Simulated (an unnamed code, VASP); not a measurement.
**Two plane-wave programs on Al3Cu**

The input INCAR:

```
SYSTEM = Al3Cu
ALGO = Normal
EDIFF = 1E-6
ENCUT = 520
GGA = PS
ISIF = 2
ISMEAR = 0
LASPH = .True.
LCHARG = .False.
LREAL = .False.
LWAVE = .False.
NBANDS = 18
NELM = 80
PREC = Accurate
SIGMA = 0.1
```

KPOINTS

```
k-points
0
Gamma
  12 12 6
  0 0 0
```

POSCAR

```
Al3Cu
1.0
    2.7784054294      0.0000000000      0.0000000000
    0.0000000000      2.7784054294      0.0000000000
    0.0000000000      0.0000000000      7.5134034100
Al Cu
3 1
Direct
    0.0000000000      0.0000000000      0.5000000000
    0.5000000000      0.5000000000      0.2261155100
    0.5000000000      0.5000000000      0.7738844900
    0.0000000000      0.0000000000      0.0000000000
```

Input for the unnamed code:

```yaml
crystal:
  lattice:
    - [2.7784054294, 0.0, 0.0]
    - [0.0, 2.7784054294, 0.0]
    - [0.0, 0.0, 7.51340341]
  atoms:
    - { symbol: Al, position: [0.0, 0.0, 0.5] }
    - { symbol: Al, position: [0.5, 0.5, 0.22611551] }
    - { symbol: Al, position: [0.5, 0.5, 0.77388449] }
    - { symbol: Cu, position: [0.0, 0.0, 0.0] }
basis:
  ecutwfc: 420
kpoints:
  mp_grid: { grid: [12, 12, 6] }
hamiltonian:
  xc: pbesol
scf:
  occupations: { method: gaussian, width: 0.1 }
output:
  forces: true
  stress: true
  eigenvalues: true
```

Alike in both runs: task single point; functional PBEsol; k mesh 12 × 12 × 6; occupations gaussian, width 0.1 eV; no spin polarisation.

|  | VASP | unnamed code |
| --- | --- | --- |
| version | VASP 6.6.1 | unnamed code |
| potentials or method | VASP PAW PBE potentials, release 64 (Al, Cu) | scalar-relativistic, plane waves, PAW |
| plane-wave cutoff (eV) | 520 | 420 |
| valence electrons in the cell | 20 | 28 |

|  | VASP | unnamed code | unnamed code less VASP |
| --- | --- | --- | --- |
| gap on the k mesh at the Fermi level (eV) | none | none | - |
| pressure (GPa) | 1.3 | 1.0 | -0.28 |
| traceless stress, the component that is largest in VASP (GPa) | 0.39 | 0.40 | +0.009 |
| rms of the force components (eV/Å) | 0.087 | 0.095 | +0.0080 |

VASP's potentials were made for PBE, not for PBEsol. Atom by atom the forces differ by 0.008 eV/Å (rms over components). A gap of «none» marks a metal or a gap that the smearing closes. With one functional, cell and mesh, what is left measures potentials, basis and numerics. VASP's potentials hold 20 valence electrons a cell and the unnamed code's 28, so a difference there can come from the potentials and not from the codes.

Cost of the runs:

|  | unnamed code | VASP |
| --- | --- | --- |
| wall time | 9.4 s | not given |
| run on | 1 thread | 1 core |
| processor | Intel Xeon Platinum 8259CL (Skylake/Cascade Lake) | Intel Xeon Platinum 8375C (Ice Lake) |
| launch command | `dft run input.yaml --threads 1 --pin off --max-ram 2560MiB --backend cpu --events-out ev --progress --plain --runs-dir out` | `mpirun -np 1 vasp_std > vasp.out` |

Each run was timed once on a host shared with other jobs, which can slow it. A run may also have computed things that aren't shown. The unnamed code was a development build. These times show the scale of the cost.
